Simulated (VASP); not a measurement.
# N (P4_2/mnm) in VASP: a series of runs

N is run at these levels: PBE-based screened hybrid with 25 % exact exchange, r2SCAN+D4, r2SCAN+rVV10, r2SCAN-based global hybrid with 10 % exact exchange; tasks: single point, relaxation of cell and atoms.

Everything below comes from runs of VASP 6.6.1. Logs are shortened: lines on timing, memory, paths and dates and some standing lists are left out, and cuts for length are marked.

## (1) The cell of the first run

Symmetry: P4_2/mnm, No. 136, tetragonal system. The conventional cell has a = 4.084 Å, b = 4.084 Å, c = 5.346 Å, α = 90.00°, β = 90.00°, γ = 90.00°. Within 1.5 Å of N (site symmetry m2m) lie 1 N at 1.11 Å.

## (2) Single point, PBE-based screened hybrid with 25 % exact exchange

POSCAR reads:

```
N
1.0
    4.0840619700      0.0000000000      0.0000000000
    0.0000000000      4.0840619700      0.0000000000
    0.0000000000      0.0000000000      5.3459132500
N
4
Direct
    0.4042752000      0.5957248000      0.5000000000
    0.0957248000      0.0957248000      0.0000000000
    0.5957248000      0.4042752000      0.5000000000
    0.9042752000      0.9042752000      0.0000000000
```

INCAR.step1 reads:

```
PREC = Accurate
ENCUT = 1000
EDIFF = 1E-5
ISMEAR = -1
SIGMA = 0.05
LREAL = F
LASPH = T
NELM = 120
ALGO = Normal
ISIF = 2
LWAVE = T
LCHARG = F
GGA = PE
NBANDS = 18
GGA_COMPAT = F
```

INCAR.step2 reads:

```
PREC = Accurate
ENCUT = 1000
EDIFF = 1E-6
ISMEAR = -1
SIGMA = 0.05
LREAL = F
LASPH = T
NELM = 120
ALGO = Normal
ISIF = 2
LWAVE = F
LCHARG = F
GGA = PE
LHFCALC = T
AEXX = 0.25
HFSCREEN = 0.4
PRECFOCK = Normal
ISTART = 1
NBANDS = 18
GGA_COMPAT = F
```

KPOINTS reads:

```
Automatic mesh
0
Gamma
  4 4 3
```

Potentials or basis: VASP PAW PBE potentials, release 64 (N_h).

On the command line:

```console
$ cat potpaw_PBE.64/N_h/POTCAR > POTCAR
$ cp INCAR.step1 INCAR
$ mpirun -np 1 vasp_std > vasp.out
$ cp INCAR.step2 INCAR
$ mpirun -np 1 vasp_std > vasp.out
```

OUTCAR:

```text
PREC = Accurate
   ENCUT = 1000
   EDIFF = 1E-6
   ISMEAR = -1
   LREAL = F
   LASPH = T
   NELM = 120
   ISIF = 2
   GGA = PE
   LHFCALC = T
   AEXX = 0.25
   HFSCREEN = 0.4
   PRECFOCK = Normal
   ISTART = 1

 ion  position               nearest neighbor table
   1  0.404  0.596  0.500-   3 1.11
   2  0.096  0.096  0.000-   4 1.11
   3  0.596  0.404  0.500-   1 1.11
   4  0.904  0.904  0.000-   2 1.11

  LATTYP: Found a simple tetragonal cell.
 ALAT       =     4.0840619700
 C/A-ratio  =     1.3089696702

  Lattice vectors:

 A1 = (   4.0840619700,   0.0000000000,   0.0000000000)
 A2 = (   0.0000000000,   4.0840619700,   0.0000000000)
 A3 = (   0.0000000000,   0.0000000000,   5.3459132500)

Analysis of symmetry for initial positions (statically):
=====================================================================
 Subroutine PRICEL returns:
 Original cell was already a primitive cell.

 Routine SETGRP: Setting up the symmetry group for a
 simple tetragonal supercell.

 Subroutine GETGRP returns: Found 16 space group operations
 (whereof  8 operations were pure point group operations)
 out of a pool of 16 trial point group operations.

The static configuration has the point symmetry D_2h.
 The point group associated with its full space group is D_4h.

Analysis of symmetry for dynamics (positions and initial velocities):
=====================================================================
 Subroutine PRICEL returns:
 Original cell was already a primitive cell.

 Routine SETGRP: Setting up the symmetry group for a
 simple tetragonal supercell.

 Subroutine GETGRP returns: Found 16 space group operations
 (whereof  8 operations were pure point group operations)
 out of a pool of 16 trial point group operations.

The dynamic configuration has the point symmetry D_2h.
 The point group associated with its full space group is D_4h.

 Subroutine INISYM returns: Found 16 space group operations
 (whereof  8 operations are pure point group operations),
 and found     1 'primitive' translations

----------------------------------------------------------------------------------------

                                     Primitive cell

  volume of cell :      89.1675

  direct lattice vectors                    reciprocal lattice vectors
     4.084061970  0.000000000  0.000000000     0.244854267  0.000000000  0.000000000
     0.000000000  4.084061970  0.000000000     0.000000000  0.244854267  0.000000000
     0.000000000  0.000000000  5.345913250     0.000000000  0.000000000  0.187058778

  length of vectors
     4.084061970  4.084061970  5.345913250     0.244854267  0.244854267  0.187058778

  position of ions in fractional coordinates (direct lattice)
     0.404275200  0.595724800  0.500000000
     0.095724800  0.095724800  0.000000000
     0.595724800  0.404275200  0.500000000
     0.904275200  0.904275200  0.000000000

  ion indices of the primitive-cell ions
   primitive index   ion index
                 1           1
                 2           2
                 3           3
                 4           4

----------------------------------------------------------------------------------------

 KPOINTS: Automatic mesh

Automatic generation of k-mesh.
 Grid dimensions read from file:
 generate k-points for:    4    4    3

 Generating k-lattice:

  Cartesian coordinates                     Fractional coordinates (reciprocal lattice)
     0.061213567  0.000000000  0.000000000     0.250000000  0.000000000  0.000000000
     0.000000000  0.061213567  0.000000000     0.000000000  0.250000000  0.000000000
     0.000000000  0.000000000  0.062352926     0.000000000  0.000000000  0.333333333

  Length of vectors
     0.061213567  0.061213567  0.062352926

  Shift w.r.t. Gamma in fractional coordinates (k-lattice)
     0.000000000  0.000000000  0.000000000

 Subroutine IBZKPT returns following result:
 ===========================================

 Found     12 irreducible k-points:

 Following reciprocal coordinates:
            Coordinates               Weight
  0.000000  0.000000  0.000000      1.000000
  0.250000  0.000000  0.000000      4.000000
  0.500000  0.000000  0.000000      2.000000
  0.250000  0.250000  0.000000      4.000000
  0.500000  0.250000  0.000000      4.000000
  0.500000  0.500000  0.000000      1.000000
  0.000000  0.000000  0.333333      2.000000
  0.250000  0.000000  0.333333      8.000000
  0.500000  0.000000  0.333333      4.000000
  0.250000  0.250000  0.333333      8.000000
  0.500000  0.250000  0.333333      8.000000
  0.500000  0.500000  0.333333      2.000000
   k-points           NKPTS =     12   k-points in BZ     NKDIM =     48   number of bands    NBANDS=     18
   number of dos      NEDOS =    301   number of ions     NIONS =      4
   total plane-waves  NPLWV =  98784
   dimension x,y,z NGX =    42 NGY =   42 NGZ =   56
   dimension x,y,z NGXF=    84 NGYF=   84 NGZF=  112
   ions per type =               4
   NGX,Y,Z   is equivalent  to a cutoff of  17.10, 17.10, 17.41 a.u.
   NGXF,Y,Z  is equivalent  to a cutoff of  34.19, 34.19, 34.83 a.u.
 SYSTEM =  unknown system
   PREC   = accura    normal or accurate (medium, high low for compatibility)
   ISTART =      1    job   : 0-new  1-cont  2-samecut
   ICHARG =      0    charge: 1-file 2-atom 10-const
   ISPIN  =      1    spin polarized calculation?
   LNONCOLLINEAR =      F non collinear calculations
   LSORBIT =      F    spin-orbit coupling
   LASPH  =      T    aspherical Exc in radial PAW
   ENCUT  = 1000.0 eV  73.50 Ry    8.57 a.u.  10.53 10.53 13.78*2*pi/ulx,y,z
   NELM   =    120;   NELMIN=  2; NELMDL=  0     # of ELM steps
   EDIFF  = 0.1E-05   stopping-criterion for ELM
   LREAL  =      F    real-space projection
   EDIFFG = 0.1E-04   stopping-criterion for IOM
   NSW    =      0    number of steps for IOM
   IBRION =     -1    ionic relax: 0-MD 1-quasi-New 2-CG
   NFREE  =      0    steps in history (QN), initial steepest desc. (CG)
   ISIF   =      2    stress and relaxation
   ISYM   =      3    0-nonsym 1-usesym 2-fastsym
   POTIM  = 0.5000    time-step for ionic-motion
   TEBEG  =    0.0;   TEEND  =   0.0 temperature during run
   PSTRESS=    0.0 pullay stress
   NELECT =      20.0000    total number of electrons
   NUPDOWN=      -1.0000    fix difference up-down
   EMIN   =  10.00;   EMAX   =-10.00  energy-range for DOS
   EFERMI =   0.00;   METHOD = LEGACY
   ISMEAR =    -1;   SIGMA  =   0.05  broadening in eV -4-tet -1-fermi 0-gaus
   EFERMI_NEDOS =   21; number of points for ismear=-14 and -15
   IALGO  =     38    algorithm
   IMIX   =      1    mixing-type and parameters
     AMIX     =   0.40;   BMIX     =  1.00
     AMIX_MAG =   1.60;   BMIX_MAG =  1.00
  volume/ion in A,a.u.               =      22.29       150.43
  Fermi-wavevector in a.u.,A,eV,Ry     =   0.994678  1.879669 13.461399  0.989385
  Thomas-Fermi vector in A             =   2.126646
   LORBIT       =      0    0 simple, 1 ext, 2 COOP (PROOUT), +10 PAW based schemes
   GGA     = PE    functional components
   LHFCALC =     T    Hartree Fock is set to
   PRECFOCK=normal    Normal, Fast or Accurate (Low or Medium for compatibility)
   ENCUT4O =  -1.0   cutoff for four orbital integrals eV
   NKREDX  =     1    reduce k-point grid by
   NKREDY  =     1    reduce k-point grid by
   NKREDZ  =     1    reduce k-point grid by
   AEXX    =    0.2500 exact exchange contribution
   HFSCREEN=    0.4000 screening length (either q_TF or 0.3 A-1)
   HFSCREENC=   0.4000 screening length for correlation (either q_TF or 0.3 A-1)
   ENCUTFOCK=  -1.0 apply spherical cutoff to Coloumb kernel
   IVDW    =     0    specifies the selected vdW correction
   LEPSILON=     F    determine dielectric tensor
   LRPA    =     F    only Hartree local field effects (RPA)
 non-spin polarized calculation
  energy-cutoff  :     1000.00
  volume of cell :       89.17
 maximum number of plane-waves:      6423
  NGX = 32; NGY = 32; NGZ = 42

 number of electron      20.0000000 magnetization

 Free energy of the ion-electron system (eV)
  ---------------------------------------------------
  ext. energy  EPLUGINS =         0.00000000
  ---------------------------------------------------
  free energy    TOTEN  =       -39.35698393 eV

  energy without entropy =      -39.35698393  energy(sigma->0) =      -39.35698393

 E-fermi :  -6.1299     XC(G=0):  -5.7110

 val. band max:       -7.3404056666   @ k =   0.5000   0.5000   0.3333
 cond. band min:       1.2752528991   @ k =   0.0000   0.0000   0.0000
 fundamental gap:      8.6156585657
 Fermi energy:        -6.1299173360

 k-point     1 :       0.0000    0.0000    0.0000
  band No.  band energies     occupation
      1     -26.7545      2.00000
      2     -26.6869      2.00000
      3     -10.9714      2.00000
      4     -10.9714      2.00000
      5      -8.9177      2.00000
      6      -8.3211      2.00000
[... 10 lines left out ...]
     17       8.2377      0.00000
     18      12.0640      0.00000

 k-point     2 :       0.2500    0.0000    0.0000
  band No.  band energies     occupation
      1     -26.7380      2.00000
      2     -26.6901      2.00000
      3     -11.0922      2.00000
      4     -11.0903      2.00000
      5      -8.7995      2.00000
      6      -8.5931      2.00000
[... 10 lines left out ...]
     17       8.6370      0.00000
     18      10.4227      0.00000

 k-point     3 :       0.5000    0.0000    0.0000
  band No.  band energies     occupation
      1     -26.7074      2.00000
      2     -26.7074      2.00000
      3     -11.2080      2.00000
      4     -11.2080      2.00000
      5      -8.5627      2.00000
      6      -8.5627      2.00000
[... 10 lines left out ...]
     17       9.7944      0.00000
     18       9.7944      0.00000

 k-point     4 :       0.2500    0.2500    0.0000
  band No.  band energies     occupation
      1     -26.7244      2.00000
      2     -26.6905      2.00000
      3     -11.2029      2.00000
      4     -11.1773      2.00000
      5      -8.7065      2.00000
      6      -8.6788      2.00000
[... 10 lines left out ...]
     17       9.0454      0.00000
     18       9.5849      0.00000

 k-point     5 :       0.5000    0.2500    0.0000
  band No.  band energies     occupation
      1     -26.7008      2.00000
      2     -26.7008      2.00000
      3     -11.2892      2.00000
      4     -11.2892      2.00000
      5      -8.6498      2.00000
      6      -8.6498      2.00000
[... 10 lines left out ...]
     17       9.1789      0.00000
     18       9.1789      0.00000

 k-point     6 :       0.5000    0.5000    0.0000
  band No.  band energies     occupation
      1     -26.6943      2.00000
      2     -26.6943      2.00000
      3     -11.3724      2.00000
      4     -11.3724      2.00000
      5      -8.7006      2.00000
      6      -8.7006      2.00000
[... 10 lines left out ...]
     17       8.1880      0.00000
     18       8.1880      0.00000

 k-point     7 :       0.0000    0.0000    0.3333
  band No.  band energies     occupation
      1     -26.7374      2.00000
      2     -26.7037      2.00000
      3     -10.9659      2.00000
      4     -10.9659      2.00000
      5      -8.8771      2.00000
      6      -8.6707      2.00000
[... 10 lines left out ...]
     17       9.3345      0.00000
     18      12.2083      0.00000

 k-point     8 :       0.2500    0.0000    0.3333
  band No.  band energies     occupation
      1     -26.7258      2.00000
      2     -26.7019      2.00000
      3     -11.0957      2.00000
      4     -11.0945      2.00000
      5      -8.7775      2.00000
      6      -8.6935      2.00000
[... 10 lines left out ...]
     17       9.0020      0.00000
     18      10.6584      0.00000

 k-point     9 :       0.5000    0.0000    0.3333
  band No.  band energies     occupation
      1     -26.7071      2.00000
      2     -26.7071      2.00000
      3     -11.2186      2.00000
      4     -11.2186      2.00000
      5      -8.6792      2.00000
      6      -8.6792      2.00000
[... 10 lines left out ...]
     17       9.0956      0.00000
     18       9.0956      0.00000

 k-point    10 :       0.2500    0.2500    0.3333
  band No.  band energies     occupation
      1     -26.7157      2.00000
      2     -26.6988      2.00000
      3     -11.2117      2.00000
      4     -11.1672      2.00000
      5      -8.8604      2.00000
      6      -8.5454      2.00000
[... 10 lines left out ...]
     17       8.9547      0.00000
     18      10.0261      0.00000

 k-point    11 :       0.5000    0.2500    0.3333
  band No.  band energies     occupation
      1     -26.7006      2.00000
      2     -26.7006      2.00000
      3     -11.2856      2.00000
      4     -11.2856      2.00000
      5      -8.7349      2.00000
      6      -8.7349      2.00000
[... 10 lines left out ...]
     17       9.2470      0.00000
     18       9.2470      0.00000

 k-point    12 :       0.5000    0.5000    0.3333
  band No.  band energies     occupation
      1     -26.6941      2.00000
      2     -26.6941      2.00000
      3     -11.3573      2.00000
      4     -11.3573      2.00000
      5      -8.7290      2.00000
      6      -8.7290      2.00000
[... 10 lines left out ...]
     17       8.5353      0.00000
     18       8.5353      0.00000

------------------------ aborting loop because EDIFF is reached ----------------------------------------

  FORCE on cell =-STRESS in cart. coord.  units (eV):
  Direction    XX          YY          ZZ          XY          YZ          ZX
  --------------------------------------------------------------------------------------
  -------------------------------------------------------------------------------------
  Total       -2.3683667     -2.3683667      0.2518083      0.0000000      0.0000000      0.0000000
  in kB      -42.5552329    -42.5552329      4.5245368      0.0000000      0.0000000      0.0000000
  external PRESSURE =     -26.8619763 kB  Pullay stress =       0.0000000 kB

 VOLUME and BASIS-vectors are now :
 -----------------------------------------------------------------------------
  energy-cutoff  :     1000.00
  volume of cell :       89.17
      direct lattice vectors                 reciprocal lattice vectors
     4.084061970  0.000000000  0.000000000     0.244854267  0.000000000  0.000000000
     0.000000000  4.084061970  0.000000000     0.000000000  0.244854267  0.000000000
     0.000000000  0.000000000  5.345913250     0.000000000  0.000000000  0.187058778

 POSITION                                       TOTAL-FORCE (eV/Angst)
 -----------------------------------------------------------------------------------
      1.65108      2.43298      2.67296         1.675651     -1.675651     -0.000000
      0.39095      0.39095      0.00000        -1.675651     -1.675651     -0.000000
      2.43298      1.65108      2.67296        -1.675651      1.675651     -0.000000
      3.69312      3.69312      0.00000         1.675651      1.675651      0.000000
 -----------------------------------------------------------------------------------
    total drift:                               -0.000001      0.000001      0.000000

  FREE ENERGIE OF THE ION-ELECTRON SYSTEM (eV)
  ---------------------------------------------------
  free  energy   TOTEN  =       -39.3569839255 eV

  energy  without entropy=      -39.3569839255  energy(sigma->0) =      -39.35698393
```

It took 17 min on 1 thread of Intel Xeon Platinum 8375C at 2.90GHz (Ice Lake), shared host; peak memory 0.46 GiB.

Results:

| Quantity | Value |
| --- | --- |
| Free energy | -39.3570 eV |
| Pressure | -2.7 GPa |
| Largest force | 2.370 eV/Å |
| Band gap on the k mesh | 8.62 eV (least direct gap 8.82 eV) |

Forces in eV/Å, atoms in the order of the input:
```
N    1.676 -1.676  0.000
N   -1.676 -1.676  0.000
N   -1.676  1.676  0.000
N    1.676  1.676  0.000
```

Caveat: this functional lacks dispersion, which holds the molecules together, so the pressure and a relaxed volume are unreliable; the PAW data sets were made with another functional, which shifts forces and pressure a little. A k mesh can miss the band edges.

## (3) Relaxation of cell and atoms, r2SCAN+D4

POSCAR is that of step 2.

INCAR.step1 reads:

```
ALGO = Normal
EDIFF = 1E-4
ENCUT = 600
GGA = PE
ISMEAR = -1
LASPH = True
LCHARG = False
LREAL = False
LWAVE = True
NELM = 100
PREC = Accurate
SIGMA = 0.05
```

INCAR.step2 reads:

```
ALGO = Normal
EDIFF = 1E-6
EDIFFG = -0.01
ENCUT = 600
IBRION = 2
ISIF = 3
ISMEAR = -1
ISTART = 1
IVDW = 13
LASPH = True
LCHARG = False
LMIXTAU = True
LREAL = False
LWAVE = False
METAGGA = R2SCAN
NELM = 100
NSW = 60
PREC = Accurate
SIGMA = 0.05
VDW_A1 = 0.51559235
VDW_A2 = 5.77342911
VDW_S6 = 1.0
VDW_S8 = 0.6018749
```

KPOINTS reads:

```
k-points
0
Gamma
  7 7 5
```

Potentials or basis: VASP PAW PBE potentials, release 64 (N).

On the command line:

```console
$ cat potpaw_PBE.64/N/POTCAR > POTCAR
$ cp INCAR.step1 INCAR
$ mpirun -np 1 vasp_std > vasp.out
$ cp INCAR.step2 INCAR
$ mpirun -np 1 vasp_std > vasp.out
```

Run time: 9.4 min. Hardware: 1 thread of Intel Xeon 6975P-C (Granite Rapids), shared host; peak memory 0.25 GiB.

It converged, with:

- Free energy: -36.6100 eV
- Relaxed volume: 20.55 Å³/atom
- Relaxed cell: a = 3.975 Å, b = 3.975 Å, c = 5.202 Å, α = 90.00°, β = 90.00°, γ = 90.00°
- Space group after relaxing (to 0.1 Å): P4_2/mnm (No. 136)
- Energy gained by relaxing: 1.2 meV/atom
- Ionic steps: 11
- Pressure after relaxing: 0.0 GPa
- Largest force after relaxing: 0.008 eV/Å
- Band gap on the k mesh: 7.38 eV (least direct gap 7.61 eV)
- Dispersion energy per atom: -0.026 eV

Forces on the atoms (eV/Å):
```
N   -0.005  0.005  0.000
N    0.005  0.005  0.000
N    0.005 -0.005  0.000
N   -0.005 -0.005  0.000
```

Step by step:
```csv
step,energy change (eV),largest force (eV/Å),pressure (GPa),volume (Å³)
1,0.0000,0.0436,-0.15,89.17
2,0.0011,0.4700,-0.82,88.90
3,-0.0001,0.0513,-0.27,89.12
4,-0.0002,0.0507,-0.27,88.99
5,-0.0007,0.0499,-0.26,88.62
6,-0.0016,0.0459,-0.24,87.87
7,-0.0030,0.0325,-0.18,86.39
8,-0.0047,0.0160,-0.02,83.49
9,-0.0049,0.0413,0.06,82.23
10,0.0009,0.9392,-1.31,81.38
11,-0.0049,0.0076,0.01,82.20
```

Final structure:
```yaml
crystal:
  lattice:
    - [3.97516, 0.00000, 0.00000]
    - [0.00000, 3.97516, 0.00000]
    - [0.00000, 0.00000, 5.20161]
  atoms:
    - { symbol: N, position: [0.40165, 0.59835, 0.50000] }
    - { symbol: N, position: [0.09835, 0.09835, 0.00000] }
    - { symbol: N, position: [0.59835, 0.40165, 0.50000] }
    - { symbol: N, position: [0.90165, 0.90165, 0.00000] }
```

Levels at points of the mesh, in eV from the valence-band top:
| k point | band 7 | band 8 | band 9 | band 10 | band 11 | band 12 | band 13 | band 14 |
| --- | --- | --- | --- | --- | --- | --- | --- | --- |
| (0.00, 0.00, 0.00) | -1.30 | -1.19 | -1.13 | -0.23 | 7.38 | 8.41 | 8.84 | 8.84 |

Caveat: the standard files for N, O and F lose accuracy on very short bonds; the PAW data sets were made with another functional, which shifts forces and pressure a little. A k mesh can miss the band edges.

(Part 1 of 2 ends here.)
